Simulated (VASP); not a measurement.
Here is a VASP 6.6.1 calculation.

File INCAR:

```
SYSTEM = Fe
PREC = Accurate
ENCUT = 520
EDIFF = 1E-6
ISMEAR = -1
SIGMA = 0.1
LREAL = .FALSE.
LASPH = .TRUE.
NELM = 80
ALGO = Normal
ISIF = 2
LWAVE = .FALSE.
LCHARG = .FALSE.
GGA = CA
NBANDS = 10
```

Contents of KPOINTS:

```
Automatic mesh
0
G
  15 15 15
  0 0 0
```

Contents of POSCAR:

```
Fe
1.0
   -1.3498227877      1.3498227877      1.3498227877
    1.3498227877     -1.3498227877      1.3498227877
    1.3498227877      1.3498227877     -1.3498227877
Fe
1
Direct
    0.0000000000      0.0000000000      0.0000000000
```

Potentials or basis: VASP PAW LDA potentials, release 64 (Fe).

Launch:

```bash
$ cat potpaw_LDA.64/Fe/POTCAR > POTCAR
$ mpirun -np 1 vasp_std > vasp.out
```

(1) Predict the band gap on the k mesh.

(2) What does it give for the pressure?

## Answers

(1) zero (band 4 reaches 8.41 eV, above the bottom of band 5 at 6.33 eV).

(2) -0.3 GPa.

Caveat: the run has no spin polarisation.

Cost: the LDA single point behind this needed 7.9 s on one MPI rank of Intel Xeon Platinum 8488C (Sapphire Rapids). The host was shared, so the time is rough.
